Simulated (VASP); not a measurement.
Set up this calculation in VASP 6.6.1, as the native input.

* Task: single point
* Functional: PBE
* Potentials or basis: VASP PAW PBE potentials, release 64 (Si, O)
* Cutoff: 600 eV
* k mesh: 6 × 6 × 4
* Occupations: gaussian, width 0.1 eV
* Spin: collinear spin, ferromagnetic start
* Starting moments: [0.0, 0.0, 0.0, 0.0, 1.0] μB
* Dipole correction: no
* Further INCAR settings: ALGO = Normal; EDIFF = 1e-06; NBANDS = 23

The structure of Si4O lies in POSCAR:

```
Si4O
1.0
    4.6885728400      0.0000000000      0.0000000000
   -2.3442864200      4.0604231900      0.0000000000
    0.0000000000      0.0000000000      4.2252609800
Si O
4 1
Direct
    0.5000000000      0.0000000000      0.5000000000
    0.0000000000      0.5000000000      0.5000000000
    0.5000000000      0.5000000000      0.5000000000
    0.0000000000      0.0000000000      0.0000000000
    0.0000000000      0.0000000000      0.5000000000
```

The cell was generated, and may not be a known phase.

These files were run (other wordings do the same):

INCAR

```
SYSTEM = Si4O
PREC = Accurate
ENCUT = 600
EDIFF = 1E-6
ISMEAR = 0
SIGMA = 0.1
LREAL = .False.
LASPH = .True.
NELM = 200
ALGO = Normal
ISIF = 2
LWAVE = .False.
LCHARG = .False.
ISPIN = 2
MAGMOM = 0 0 0 0 1
LORBIT = 11
GGA = PE
NBANDS = 23
GGA_COMPAT = .False.
```

KPOINTS

```
regular mesh
0
Gamma
  6 6 4
  0 0 0
```

Potentials or basis: VASP PAW PBE potentials, release 64 (Si, O).

The run is started by

```console
$ cat potpaw_PBE.64/Si/POTCAR potpaw_PBE.64/O/POTCAR > POTCAR
$ mpirun -np 1 vasp_std > vasp.out
```

Results of the run:

- Pressure: 11.4 GPa
- Band gap on the k mesh: zero (filled and empty bands overlap)
- Net moment: 0.00 μB per cell
- Valence electrons inside the program's atomic spheres: Si 1.63, 1.44 (each value once); O 4.94

Caveat: the k points lie up to 0.37 Å⁻¹ apart, too coarse for converged energies and pressures of a metal.

It took 89 s on 1 thread of Intel Xeon 8481C, on a shared host, peak memory 0.29 GiB.
